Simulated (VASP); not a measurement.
# Li27TeF26 (a cell with a defect) in VASP: relaxation of the atoms with PBE

Aim: the relaxation of the atoms of Li27TeF26 (a cell with a defect) with PBE.

Everything below comes from runs of VASP 6.6.1. Logs are shortened: lines on timing, memory, paths and dates and some standing lists are left out, and cuts for length are marked.

### 1 The cell of the first run

The cell holds a defect, 54 atoms: a = 8.545 Å, b = 8.545 Å, c = 8.545 Å, α = 60.00°, β = 60.00°, γ = 60.00°.

### 2 Relaxation of the atoms, PBE

The input, INCAR:

```
SYSTEM = Li27TeF26
PREC = Accurate ; ENCUT = 520
EDIFF = 1E-6 ; ISMEAR = -1
SIGMA = 0.01 ; LREAL = Auto
LASPH = .TRUE. ; NELM = 60
ALGO = Normal ; ISIF = 2
LWAVE = .FALSE. ; LCHARG = .FALSE.
GGA = PE ; IBRION = 2
NSW = 60 ; EDIFFG = -0.03
NELECT = 270.0 ; LUSENCCL = .FALSE.
```

The input, KPOINTS:

```
regular mesh
0
G
  3 3 3
  0 0 0
```

The input, POSCAR:

```
Li27TeF26
1.0
    0.0000000000      6.0420000000      6.0420000000
    6.0420000000      0.0000000000      6.0420000000
    6.0420000000      6.0420000000      0.0000000000
Li Te F
27 1 26
Direct
    0.0000000000      0.0000000000      0.0000000000
    0.0000000000      0.0000000000      0.3333333333
    0.0000000000      0.0000000000      0.6666666667
    0.0000000000      0.3333333333      0.0000000000
    0.0000000000      0.3333333333      0.3333333333
    0.0000000000      0.3333333333      0.6666666667
    0.0000000000      0.6666666667      0.0000000000
    0.0000000000      0.6666666667      0.3333333333
    0.0000000000      0.6666666667      0.6666666667
    0.3333333333      0.0000000000      0.0000000000
    0.3333333333      0.0000000000      0.3333333333
    0.3333333333      0.0000000000      0.6666666667
    0.3333333333      0.3333333333      0.0000000000
    0.3333333333      0.3333333333      0.3333333333
    0.3333333333      0.3333333333      0.6666666667
    0.3333333333      0.6666666667      0.0000000000
    0.3333333333      0.6666666667      0.3333333333
    0.3333333333      0.6666666667      0.6666666667
    0.6666666667      0.0000000000      0.0000000000
    0.6666666667      0.0000000000      0.3333333333
    0.6666666667      0.0000000000      0.6666666667
    0.6666666667      0.3333333333      0.0000000000
    0.6666666667      0.3333333333      0.3333333333
    0.6666666667      0.3333333333      0.6666666667
    0.6666666667      0.6666666667      0.0000000000
    0.6666666667      0.6666666667      0.3333333333
    0.6666666667      0.6666666667      0.6666666667
    0.1666666667      0.1666666667      0.1666666667
    0.1666666667      0.1666666667      0.5000000000
    0.1666666667      0.1666666667      0.8333333333
    0.1666666667      0.5000000000      0.1666666667
    0.1666666667      0.5000000000      0.5000000000
    0.1666666667      0.5000000000      0.8333333333
    0.1666666667      0.8333333333      0.1666666667
    0.1666666667      0.8333333333      0.5000000000
    0.1666666667      0.8333333333      0.8333333333
    0.5000000000      0.1666666667      0.1666666667
    0.5000000000      0.1666666667      0.5000000000
    0.5000000000      0.1666666667      0.8333333333
    0.5000000000      0.5000000000      0.1666666667
    0.5000000000      0.5000000000      0.5000000000
    0.5000000000      0.5000000000      0.8333333333
    0.5000000000      0.8333333333      0.1666666667
    0.5000000000      0.8333333333      0.5000000000
    0.5000000000      0.8333333333      0.8333333333
    0.8333333333      0.1666666667      0.1666666667
    0.8333333333      0.1666666667      0.5000000000
    0.8333333333      0.1666666667      0.8333333333
    0.8333333333      0.5000000000      0.1666666667
    0.8333333333      0.5000000000      0.5000000000
    0.8333333333      0.5000000000      0.8333333333
    0.8333333333      0.8333333333      0.1666666667
    0.8333333333      0.8333333333      0.5000000000
    0.8333333333      0.8333333333      0.8333333333
```

Potentials or basis: VASP PAW PBE potentials, release 64 (Li_sv, Te, F).

Launch:

```console
$ cat potpaw_PBE.64/Li_sv/POTCAR potpaw_PBE.64/Te/POTCAR potpaw_PBE.64/F/POTCAR > POTCAR
$ mpirun -np 1 vasp_std > vasp.out
```

OUTCAR:

```text
SYSTEM = Li27TeF26
   PREC = Accurate
   ENCUT = 520
   EDIFF = 1E-6
   ISMEAR = -1
   LREAL = Auto
   LASPH = .TRUE.
   NELM = 60
   ISIF = 2
   GGA = PE
   IBRION = 2
   NSW = 60
   EDIFFG = -0.03
   NELECT = 270.0

 ion  position               nearest neighbor table
   1  0.000  0.000  0.000-  30 2.01  34 2.01  36 2.01  46 2.01  48 2.01  52 2.01
   2  0.000  0.000  0.333-  34 2.01  46 2.01  35 2.01  28 2.01  47 2.01  53 2.01
   3  0.000  0.000  0.667-  36 2.01  48 2.01  29 2.01  47 2.01  35 2.01  54 2.01
   4  0.000  0.333  0.000-  30 2.01  46 2.01  33 2.01  28 2.01  49 2.01  51 2.01
   5  0.000  0.333  0.333-  28 2.01  47 2.01  49 2.01  29 2.01  31 2.01  50 2.01
   6  0.000  0.333  0.667-  29 2.01  30 2.01  48 2.01  51 2.01  50 2.01  32 2.01
[... 46 lines left out ...]
  53  0.833  0.833  0.500-  27 2.01  20 2.01   8 2.01   2 2.01  21 2.01   9 2.01
  54  0.833  0.833  0.833-   9 2.01  21 2.01  25 2.01  19 2.01   7 2.01   3 2.01

  LATTYP: Found a face centered cubic cell.
 ALAT       =    12.0840000000

  Lattice vectors:

 A1 = (   0.0000000000,   6.0420000000,   6.0420000000)
 A2 = (   6.0420000000,   0.0000000000,   6.0420000000)
 A3 = (   6.0420000000,   6.0420000000,   0.0000000000)

Analysis of symmetry for initial positions (statically):
=====================================================================
 Subroutine PRICEL returns:
 Original cell was already a primitive cell.

 Routine SETGRP: Setting up the symmetry group for a
 face centered cubic supercell.

 Subroutine GETGRP returns: Found 48 space group operations
 (whereof  6 operations were pure point group operations)
 out of a pool of 48 trial point group operations.

The static configuration has the point symmetry C_3v.
 The point group associated with its full space group is O_h .

Analysis of symmetry for dynamics (positions and initial velocities):
=====================================================================
 Subroutine PRICEL returns:
 Original cell was already a primitive cell.

 Routine SETGRP: Setting up the symmetry group for a
 face centered cubic supercell.

 Subroutine GETGRP returns: Found 48 space group operations
 (whereof  6 operations were pure point group operations)
 out of a pool of 48 trial point group operations.

The dynamic configuration has the point symmetry C_3v.
 The point group associated with its full space group is O_h .

 Subroutine INISYM returns: Found 48 space group operations
 (whereof  6 operations are pure point group operations),
 and found     1 'primitive' translations

----------------------------------------------------------------------------------------

                                     Primitive cell

  volume of cell :     441.1357

  direct lattice vectors                    reciprocal lattice vectors
     0.000000000  6.042000000  6.042000000    -0.082754055  0.082754055  0.082754055
     6.042000000  0.000000000  6.042000000     0.082754055 -0.082754055  0.082754055
     6.042000000  6.042000000  0.000000000     0.082754055  0.082754055 -0.082754055

  length of vectors
     8.544678344  8.544678344  8.544678344     0.143334228  0.143334228  0.143334228

  position of ions in fractional coordinates (direct lattice)
     0.000000000  0.000000000  0.000000000
     0.000000000  0.000000000  0.333333333
     0.000000000  0.000000000  0.666666667
     0.000000000  0.333333333  0.000000000
     0.000000000  0.333333333  0.333333333
     0.000000000  0.333333333  0.666666667
[... 46 lines left out ...]
     0.833333333  0.833333333  0.500000000
     0.833333333  0.833333333  0.833333333

  ion indices of the primitive-cell ions
   primitive index   ion index
                 1           1
                 2           2
                 3           3
                 4           4
                 5           5
                 6           6
[... 46 lines left out ...]
                53          53
                54          54

----------------------------------------------------------------------------------------

 KPOINTS: regular mesh

Automatic generation of k-mesh.
 Grid dimensions read from file:
 generate k-points for:    3    3    3

 Generating k-lattice:

  Cartesian coordinates                     Fractional coordinates (reciprocal lattice)
    -0.027584685  0.027584685  0.027584685     0.333333333  0.000000000  0.000000000
     0.027584685 -0.027584685  0.027584685     0.000000000  0.333333333  0.000000000
     0.027584685  0.027584685 -0.027584685     0.000000000  0.000000000  0.333333333

  Length of vectors
     0.047778076  0.047778076  0.047778076

  Shift w.r.t. Gamma in fractional coordinates (k-lattice)
     0.000000000  0.000000000  0.000000000

 Subroutine IBZKPT returns following result:
 ===========================================

 Found      4 irreducible k-points:

 Following reciprocal coordinates:
            Coordinates               Weight
  0.000000  0.000000  0.000000      1.000000
  0.333333  0.000000  0.000000      8.000000
  0.333333  0.333333  0.000000      6.000000
 -0.333333  0.333333  0.000000     12.000000
   k-points           NKPTS =      4   k-points in BZ     NKDIM =      4   number of bands    NBANDS=    163
   number of dos      NEDOS =    301   number of ions     NIONS =     54
   total plane-waves  NPLWV = 262144
   dimension x,y,z NGX =    64 NGY =   64 NGZ =   64
   dimension x,y,z NGXF=   128 NGYF=  128 NGZF=  128
   ions per type =              27   1  26
   NGX,Y,Z   is equivalent  to a cutoff of  12.45, 12.45, 12.45 a.u.
   NGXF,Y,Z  is equivalent  to a cutoff of  24.90, 24.90, 24.90 a.u.
 SYSTEM =  Li27TeF26
   PREC   = accura    normal or accurate (medium, high low for compatibility)
   ISTART =      0    job   : 0-new  1-cont  2-samecut
   ICHARG =      2    charge: 1-file 2-atom 10-const
   ISPIN  =      1    spin polarized calculation?
   LNONCOLLINEAR =      F non collinear calculations
   LSORBIT =      F    spin-orbit coupling
   LASPH  =      T    aspherical Exc in radial PAW
   ENCUT  =  520.0 eV  38.22 Ry    6.18 a.u.  15.89 15.89 15.89*2*pi/ulx,y,z
   NELM   =     60;   NELMIN=  2; NELMDL= -5     # of ELM steps
   EDIFF  = 0.1E-05   stopping-criterion for ELM
   LREAL  =      T    real-space projection
   EDIFFG = -.3E-01   stopping-criterion for IOM
   NSW    =     60    number of steps for IOM
   IBRION =      2    ionic relax: 0-MD 1-quasi-New 2-CG
   NFREE  =      1    steps in history (QN), initial steepest desc. (CG)
   ISIF   =      2    stress and relaxation
   ISYM   =      2    0-nonsym 1-usesym 2-fastsym
   POTIM  = 0.5000    time-step for ionic-motion
   TEBEG  =    0.0;   TEEND  =   0.0 temperature during run
   PSTRESS=    0.0 pullay stress
   NELECT =     270.0000    total number of electrons
   NUPDOWN=      -1.0000    fix difference up-down
   EMIN   =  10.00;   EMAX   =-10.00  energy-range for DOS
   EFERMI =   0.00;   METHOD = LEGACY
   ISMEAR =    -1;   SIGMA  =   0.01  broadening in eV -4-tet -1-fermi 0-gaus
   EFERMI_NEDOS =   21; number of points for ismear=-14 and -15
   IALGO  =     38    algorithm
   IMIX   =      4    mixing-type and parameters
     AMIX     =   0.40;   BMIX     =  1.00
     AMIX_MAG =   1.60;   BMIX_MAG =  1.00
  volume/ion in A,a.u.               =       8.17        55.13
  Fermi-wavevector in a.u.,A,eV,Ry     =   1.389970  2.626662 26.286674  1.932016
  Thomas-Fermi vector in A             =   2.513950
   LORBIT       =      0    0 simple, 1 ext, 2 COOP (PROOUT), +10 PAW based schemes
   GGA     = PE    functional components
   LHFCALC =     F    Hartree Fock is set to
   AEXX    =    0.0000 exact exchange contribution
   IVDW    =     0    specifies the selected vdW correction
   LEPSILON=     F    determine dielectric tensor
   LRPA    =     F    only Hartree local field effects (RPA)
 conjugate gradient relaxation of ions
 non-spin polarized calculation
  energy-cutoff  :      520.00
  volume of cell :      441.14
 maximum number of plane-waves:     11935
   NGX = 31   NGY = 31   NGZ = 31

--------------------------------------- Ionic step        1  -------------------------------------------

 number of electron     270.0000006 magnetization

 Free energy of the ion-electron system (eV)
  ---------------------------------------------------
  ext. energy  EPLUGINS =         0.00000000
  ---------------------------------------------------
  free energy    TOTEN  =      -240.17378586 eV

  energy without entropy =     -240.17378586  energy(sigma->0) =     -240.17378586

------------------------ aborting loop because EDIFF is reached ----------------------------------------

  FORCE on cell =-STRESS in cart. coord.  units (eV):
  Direction    XX          YY          ZZ          XY          YZ          ZX
  --------------------------------------------------------------------------------------
  -------------------------------------------------------------------------------------
  Total       45.6546023     45.6546023     45.6546023      0.0000000      0.0000000      0.0000000
  in kB      165.8146841    165.8146841    165.8146841      0.0000000      0.0000000      0.0000000
  external PRESSURE =     165.8146841 kB  Pullay stress =       0.0000000 kB
[... 603 lines left out ...]
--------------------------------------- Ionic step        8  -------------------------------------------

 number of electron     269.9999993 magnetization

 Free energy of the ion-electron system (eV)
  ---------------------------------------------------
  ext. energy  EPLUGINS =         0.00000000
  ---------------------------------------------------
  free energy    TOTEN  =      -245.61201420 eV

  energy without entropy =     -245.61201420  energy(sigma->0) =     -245.61201420

 E-fermi :   4.5918     XC(G=0): -10.2136

 val. band max:        4.3734940406   @ k =   0.0000   0.0000   0.0000
 cond. band min:       8.7372279101   @ k =   0.0000   0.0000   0.0000
 fundamental gap:      4.3637338695
 Fermi energy:         4.5917641205

 k-point     1 :       0.0000    0.0000    0.0000
  band No.  band energies     occupation
      1     -41.4918      2.00000
      2     -41.4655      2.00000
      3     -41.4624      2.00000
      4     -41.4569      2.00000
      5     -41.4569      2.00000
      6     -41.4569      2.00000
[... 139 lines left out ...]
    146      12.1548      0.00000
    147      12.2488      0.00000

 k-point     2 :       0.3333    0.0000    0.0000
  band No.  band energies     occupation
      1     -41.4862      2.00000
      2     -41.4716      2.00000
      3     -41.4664      2.00000
      4     -41.4555      2.00000
      5     -41.4555      2.00000
      6     -41.4535      2.00000
[... 139 lines left out ...]
    146      11.4390      0.00000
    147      11.4390      0.00000

 k-point     3 :       0.3333    0.3333    0.0000
  band No.  band energies     occupation
      1     -41.4844      2.00000
      2     -41.4699      2.00000
      3     -41.4680      2.00000
      4     -41.4586      2.00000
      5     -41.4586      2.00000
      6     -41.4558      2.00000
[... 139 lines left out ...]
    146      11.4738      0.00000
    147      11.7216      0.00000

 k-point     4 :      -0.3333    0.3333    0.0000
  band No.  band energies     occupation
      1     -41.4790      2.00000
      2     -41.4747      2.00000
      3     -41.4713      2.00000
      4     -41.4584      2.00000
      5     -41.4568      2.00000
      6     -41.4542      2.00000
[... 139 lines left out ...]
    146      11.3367      0.00000
    147      11.4263      0.00000
 [bands above 147 left out]

------------------------ aborting loop because EDIFF is reached ----------------------------------------

  FORCE on cell =-STRESS in cart. coord.  units (eV):
  Direction    XX          YY          ZZ          XY          YZ          ZX
  --------------------------------------------------------------------------------------
  -------------------------------------------------------------------------------------
  Total       37.2198182     37.2198182     37.2198182     -0.0000000     -0.0000000     -0.0000000
  in kB      135.1800712    135.1800712    135.1800712     -0.0000000     -0.0000000     -0.0000000
  external PRESSURE =     135.1800712 kB  Pullay stress =       0.0000000 kB
[... 69 lines left out ...]
  FREE ENERGIE OF THE ION-ELECTRON SYSTEM (eV)
  ---------------------------------------------------
  free  energy   TOTEN  =      -245.6120141985 eV

  energy  without entropy=     -245.6120141985  energy(sigma->0) =     -245.61201420

 reached required accuracy - stopping structural energy minimisation
```

Wall time 17 min (1 × NVIDIA H100 80GB with 1 thread of AMD EPYC 7R13 (Zen 3), shared host); peak memory 1.6 GiB.

Results:

| Property | Result |
| --- | --- |
| Free energy | -245.6120 eV |
| Energy gained by relaxing | 100.7 meV/atom |
| Ionic steps | 8 |
| Largest force after relaxing | 0.029 eV/Å |

Forces in eV/Å, atoms in the order of the input:
```
Li   0.013  0.013  0.013
Li   0.000  0.000  0.029
Li  -0.013 -0.013  0.013
Li   0.000  0.029  0.000
Li  -0.029  0.000  0.000
Li   0.011 -0.011  0.000
Li  -0.013  0.013 -0.013
Li   0.011  0.000 -0.011
Li   0.000 -0.011 -0.011
Li   0.029  0.000  0.000
Li   0.000 -0.029  0.000
Li  -0.011  0.011  0.000
Li   0.000  0.000 -0.029
Li  -0.013 -0.013 -0.013
Li   0.013  0.013 -0.013
Li  -0.011  0.000  0.011
Li   0.013 -0.013  0.013
Li   0.000  0.011  0.011
Li   0.013 -0.013 -0.013
Li   0.000  0.011 -0.011
Li  -0.011  0.000 -0.011
Li   0.000 -0.011  0.011
Li  -0.013  0.013  0.013
Li   0.011  0.000  0.011
Li  -0.011 -0.011  0.000
Li   0.011  0.011  0.000
Li   0.000  0.000  0.000
Te   0.000  0.000  0.000
F   -0.010 -0.010  0.000
F    0.010  0.010  0.000
F   -0.010  0.000 -0.010
F    0.009 -0.009 -0.009
F    0.000  0.010 -0.010
F    0.010  0.000  0.010
F    0.000 -0.010  0.010
F   -0.009  0.009  0.009
F    0.000 -0.010 -0.010
F   -0.009  0.009 -0.009
F    0.010  0.000 -0.010
F   -0.009 -0.009  0.009
F    0.009  0.009  0.009
F    0.000  0.000  0.010
F    0.010 -0.010  0.000
F    0.000  0.010  0.000
F   -0.010  0.000  0.000
F    0.000  0.010  0.010
F   -0.010  0.000  0.010
F    0.009 -0.009  0.009
F   -0.010  0.010  0.000
F    0.010  0.000  0.000
F    0.000 -0.010  0.000
F    0.009  0.009 -0.009
F    0.000  0.000 -0.010
F   -0.009 -0.009 -0.009
```

Step by step:
| step | energy change (eV) | largest force (eV/Å) | pressure (GPa) |
| --- | --- | --- | --- |
| 1 | 0.0000 | 4.3764 | 16.58 |
| 2 | -4.4778 | 1.0356 | 13.84 |
| 3 | -4.9745 | 1.0979 | 13.64 |
| 4 | -4.9908 | 0.9771 | 13.59 |
| 5 | -5.4322 | 0.0534 | 13.54 |
| 6 | -5.4330 | 0.0757 | 13.55 |
| 7 | -5.4364 | 0.0311 | 13.54 |
| 8 | -5.4382 | 0.0292 | 13.52 |

Final structure:
```xyz
54
Lattice="0.0000 6.0420 6.0420 6.0420 0.0000 6.0420 6.0420 6.0420 0.0000" Properties=species:S:1:pos:R:3 pbc="T T T"
Li    0.0238    0.0238    0.0238
Li    8.0560    8.0560   11.7704
Li    4.0042    4.0042    0.0238
Li    8.0560   11.7704    8.0560
Li    4.3416    8.0560    8.0560
Li    6.0236    4.0464    2.0140
Li    4.0042    0.0238    4.0042
Li    6.0236    2.0140    4.0464
Li    8.0560    4.0464    4.0464
Li   11.7704    8.0560    8.0560
Li    8.0560    4.3416    8.0560
Li    4.0464    6.0236    2.0140
Li    8.0560    8.0560    4.3416
Li    4.0042    4.0042    4.0042
Li    6.0658    6.0658    4.0042
Li    4.0464    2.0140    6.0236
Li    6.0658    4.0042    6.0658
Li    8.0560    6.0236    6.0236
Li    0.0238    4.0042    4.0042
Li    2.0140    6.0236    4.0464
Li    4.0464    8.0560    4.0464
Li    2.0140    4.0464    6.0236
Li    4.0042    6.0658    6.0658
Li    6.0236    8.0560    6.0236
Li    4.0464    4.0464    8.0560
Li    6.0236    6.0236    8.0560
Li    8.0560    8.0560    8.0560
Te    2.0140    2.0140    2.0140
F     4.1453    4.1453    2.0140
F     5.9247    5.9247    2.0140
F     4.1453    2.0140    4.1453
F     6.0518    4.0182    4.0182
F     8.0560    5.9247    4.1453
F     5.9247    2.0140    5.9247
F     8.0560    4.1453    5.9247
F    10.0602    6.0518    6.0518
F     2.0140    4.1453    4.1453
F     4.0182    6.0518    4.0182
F     5.9247    8.0560    4.1453
F     4.0182    4.0182    6.0518
F     6.0518    6.0518    6.0518
F     8.0560    8.0560    6.1167
F     5.9247    4.1453    8.0560
F     8.0560    6.1167    8.0560
F     9.9953    8.0560    8.0560
F     2.0140    5.9247    5.9247
F     4.1453    8.0560    5.9247
F     6.0518   10.0602    6.0518
F     4.1453    5.9247    8.0560
F     6.1167    8.0560    8.0560
F     8.0560    9.9953    8.0560
F     6.0518    6.0518   10.0602
F     8.0560    8.0560    9.9953
F    10.0602   10.0602   10.0602
```

Levels at points of the mesh, in eV from the Fermi level:
| k point | band 133 | band 134 | band 135 | band 136 | band 137 | band 138 |
| --- | --- | --- | --- | --- | --- | --- |
| (0.00, 0.00, 0.00) | -0.22 | -0.22 | -0.22 | 4.15 | 5.31 | 5.31 |

Caveat: the cell carries a net charge on a neutralising background, which shifts energy and pressure; the cell is charged against a uniform background, so pressure and absolute levels hang on convention; the cutoff is under 1.25 times the usual one of these potentials, so pressure, stress and relaxed cells hold a basis-set (Pulay) error; spin-orbit coupling is left out, which moves the levels of the heavy elements.
